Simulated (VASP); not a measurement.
# Cu (Fm-3m) in VASP: single point with PBE

Aim: the single point of Cu with PBE.

Program: VASP 6.6.1. These are calculated values, not measurements. Logs are shortened: lines on timing, memory, paths and dates and some standing lists are left out, and cuts for length are marked.

### Step 1. The cell of the first run

The structure is cubic, space group Fm-3m (No. 225). Conventional cell: a = 3.615 Å, b = 3.615 Å, c = 3.615 Å, α = 90.00°, β = 90.00°, γ = 90.00°. Within 3.4 Å of Cu (site symmetry m-3m) lie 12 Cu at 2.56 Å.

### Step 2. Single point, PBE

INCAR

```
PREC = Accurate ; ENCUT = 820
EDIFF = 1E-6 ; ISMEAR = -1
SIGMA = 0.15 ; LREAL = False
LASPH = True ; NELM = 120
ALGO = Normal ; ISIF = 2
LWAVE = False ; LCHARG = False
GGA = PE ; NBANDS = 126
GGA_COMPAT = False
```

KPOINTS

```
regular mesh
0
Gamma
  2 3 3
```

POSCAR

```
Cu
1.0
    0.0000000000      5.4225000000      5.4225000000
    3.6150000000      0.0000000000      3.6150000000
    3.6150000000      3.6150000000      0.0000000000
Cu
12
Direct
    0.0000000000      0.0000000000      0.0000000000
    0.0000000000      0.0000000000      0.5000000000
    0.0000000000      0.5000000000      0.0000000000
    0.0000000000      0.5000000000      0.5000000000
    0.3333333333      0.0000000000      0.0000000000
    0.3333333333      0.0000000000      0.5000000000
    0.3333333333      0.5000000000      0.0000000000
    0.3333333333      0.5000000000      0.5000000000
    0.6666666667      0.0000000000      0.0000000000
    0.6666666667      0.0000000000      0.5000000000
    0.6666666667      0.5000000000      0.0000000000
    0.6666666667      0.5000000000      0.5000000000
```

Potentials or basis: VASP PAW PBE potentials, release 64 (Cu_sv_GW).

On the command line:

```bash
> cat potpaw_PBE.64/Cu_sv_GW/POTCAR > POTCAR
> mpirun -np 1 vasp_std > vasp.out
```

OUTCAR:

```text
PREC = Accurate
   ENCUT = 820
   EDIFF = 1E-6
   ISMEAR = -1
   LREAL = False
   LASPH = True
   NELM = 120
   ISIF = 2
   GGA = PE

 ion  position               nearest neighbor table
   1  0.000  0.000  0.000-   5 2.56   9 2.56  10 2.56  11 2.56   6 2.56   7 2.56   2 2.56   4 2.56
                             2 2.56   3 2.56   4 2.56   3 2.56
   2  0.000  0.000  0.500-   6 2.56  10 2.56   9 2.56  12 2.56   5 2.56   8 2.56   1 2.56   3 2.56
                             1 2.56   3 2.56   4 2.56   4 2.56
   3  0.000  0.500  0.000-   7 2.56  11 2.56   9 2.56  12 2.56   8 2.56   5 2.56   2 2.56   4 2.56
                             1 2.56   1 2.56   2 2.56   4 2.56
   4  0.000  0.500  0.500-   8 2.56  12 2.56  11 2.56  10 2.56   7 2.56   6 2.56   1 2.56   3 2.56
                             2 2.56   1 2.56   2 2.56   3 2.56
   5  0.333  0.000  0.000-   1 2.56   2 2.56   3 2.56   6 2.56   7 2.56   6 2.56   8 2.56   7 2.56
                             8 2.56  10 2.56  11 2.56   9 2.56
   6  0.333  0.000  0.500-   2 2.56   1 2.56   4 2.56   5 2.56   8 2.56   5 2.56   7 2.56   7 2.56
                             8 2.56   9 2.56  12 2.56  10 2.56
   7  0.333  0.500  0.000-   3 2.56   1 2.56   4 2.56   5 2.56   8 2.56   6 2.56   8 2.56   5 2.56
                             6 2.56  12 2.56   9 2.56  11 2.56
   8  0.333  0.500  0.500-   4 2.56   3 2.56   2 2.56   6 2.56   7 2.56   5 2.56   7 2.56   5 2.56
                             6 2.56  11 2.56  10 2.56  12 2.56
   9  0.667  0.000  0.000-   1 2.56   2 2.56   3 2.56  10 2.56  10 2.56  12 2.56  11 2.56  11 2.56
                            12 2.56   6 2.56   7 2.56   5 2.56
  10  0.667  0.000  0.500-   2 2.56   1 2.56   4 2.56   9 2.56   9 2.56  11 2.56  12 2.56  11 2.56
                            12 2.56   5 2.56   8 2.56   6 2.56
  11  0.667  0.500  0.000-   3 2.56   4 2.56   1 2.56   9 2.56  10 2.56  12 2.56  12 2.56   9 2.56
                            10 2.56   5 2.56   8 2.56   7 2.56
  12  0.667  0.500  0.500-   4 2.56   3 2.56   2 2.56  10 2.56   9 2.56  11 2.56  11 2.56   9 2.56
                            10 2.56   6 2.56   7 2.56   8 2.56

  LATTYP: Found a face centered orthorhombic cell.
 ALAT       =     5.1123820280
 B/A-ratio  =     1.7320508076
 C/A-ratio  =     2.4494897428

  Lattice vectors:

 A1 = (   0.0000000000,   5.4225000000,   5.4225000000)
 A2 = (  -3.6150000000,   1.8075000000,   5.4225000000)
 A3 = (   3.6150000000,   0.0000000000,   3.6150000000)

Analysis of symmetry for initial positions (statically):
=====================================================================
 Subroutine PRICEL returns following result:

  LATTYP: Found a face centered cubic cell.
 ALAT       =     3.6150000000

  Lattice vectors:

 A1 = (   0.0000000000,   1.8074999998,   1.8074999998)
 A2 = (   1.8075000000,   0.0000000000,   1.8075000000)
[... 136 lines left out ...]
   IALGO  =     38    algorithm
   IMIX   =      4    mixing-type and parameters
     AMIX     =   0.40;   BMIX     =  1.00
     AMIX_MAG =   1.60;   BMIX_MAG =  1.00
  volume/ion in A,a.u.               =      11.81        79.70
  Fermi-wavevector in a.u.,A,eV,Ry     =   1.918246  3.624960 50.064940  3.679669
  Thomas-Fermi vector in A             =   2.953290
   LORBIT       =      0    0 simple, 1 ext, 2 COOP (PROOUT), +10 PAW based schemes
   GGA     = PE    functional components
   LHFCALC =     F    Hartree Fock is set to
   AEXX    =    0.0000 exact exchange contribution
   IVDW    =     0    specifies the selected vdW correction
   LEPSILON=     F    determine dielectric tensor
   LRPA    =     F    only Hartree local field effects (RPA)
 non-spin polarized calculation
  energy-cutoff  :      820.00
  volume of cell :      141.72
 maximum number of plane-waves:      7610
 NGX is ok and might be reduce to    72

 number of electron     228.0000099 magnetization

 Free energy of the ion-electron system (eV)
  ---------------------------------------------------
  ext. energy  EPLUGINS =         0.00000000
  ---------------------------------------------------
  free energy    TOTEN  =       -45.06806394 eV

  energy without entropy =      -44.61769011  energy(sigma->0) =      -44.84287703

 E-fermi :   7.6075     XC(G=0): -13.3611

 val. band max:        7.5127881111   @ k =   0.5000  -0.3333   0.3333
 cond. band min:       8.0482108296   @ k =   0.5000   0.3333   0.0000
 fundamental gap:      0.5354227186
 Fermi energy:         7.6074550381

 k-point     1 :       0.0000    0.0000    0.0000
  band No.  band energies     occupation
      1    -105.0105      2.00000
      2    -105.0001      2.00000
      3    -105.0001      2.00000
      4    -104.9969      2.00000
      5    -104.9969      2.00000
      6    -104.9956      2.00000
[... 1021 lines left out ...]
    125      17.8287      0.00000
    126      17.9000      0.00000

------------------------ aborting loop because EDIFF is reached ----------------------------------------

  FORCE on cell =-STRESS in cart. coord.  units (eV):
  Direction    XX          YY          ZZ          XY          YZ          ZX
  --------------------------------------------------------------------------------------
  -------------------------------------------------------------------------------------
  Total        1.2662255      1.2663459      1.2663459     -0.0000253     -0.0003459     -0.0000249
  in kB       14.3144766     14.3158383     14.3158383     -0.0002857     -0.0039106     -0.0002812
  external PRESSURE =      14.3153844 kB  Pullay stress =       0.0000000 kB

 VOLUME and BASIS-vectors are now :
 -----------------------------------------------------------------------------
  energy-cutoff  :      820.00
  volume of cell :      141.72
      direct lattice vectors                 reciprocal lattice vectors
     0.000000000  5.422500000  5.422500000    -0.092208391  0.092208391  0.092208391
     3.615000000  0.000000000  3.615000000     0.138312586 -0.138312586  0.138312586
     3.615000000  3.615000000  0.000000000     0.138312586  0.138312586 -0.138312586

 POSITION                                       TOTAL-FORCE (eV/Angst)
 -----------------------------------------------------------------------------------
      0.00000      0.00000      0.00000        -0.000000      0.000000      0.000000
      1.80750      1.80750      0.00000        -0.000000      0.000000      0.000000
      1.80750      0.00000      1.80750         0.000000     -0.000000      0.000000
      3.61500      1.80750      1.80750        -0.000000      0.000000      0.000000
      0.00000      1.80750      1.80750         0.000000     -0.000000     -0.000000
      1.80750      3.61500      1.80750        -0.000000     -0.000000     -0.000000
      1.80750      1.80750      3.61500         0.000000     -0.000000     -0.000000
      3.61500      3.61500      3.61500        -0.000000     -0.000000     -0.000000
      0.00000      3.61500      3.61500        -0.000000      0.000000      0.000000
      1.80750      5.42250      3.61500         0.000000      0.000000      0.000000
      1.80750      3.61500      5.42250         0.000000      0.000000      0.000000
      3.61500      5.42250      5.42250         0.000000      0.000000      0.000000
 -----------------------------------------------------------------------------------
    total drift:                                0.000000     -0.000000      0.000000

  FREE ENERGIE OF THE ION-ELECTRON SYSTEM (eV)
  ---------------------------------------------------
  free  energy   TOTEN  =       -45.0680639391 eV

  energy  without entropy=      -44.6176901121  energy(sigma->0) =      -44.84287703
```

Wall time 15 min (1 thread of Intel Xeon Platinum 8259CL at 2.50GHz (Skylake/Cascade Lake), shared host); peak memory 0.52 GiB.

Results:

```
Free energy            : -45.0681 eV
Pressure               : 1.4 GPa
Band gap on the k mesh : zero (bands 114 and 115 overlap by 0.54 eV)
```

Caveat: the k points lie up to 0.50 Å⁻¹ apart, too coarse for converged energies and pressures of a metal.

The gap in the log of VASP goes by the Fermi energy; the results here count the filled bands.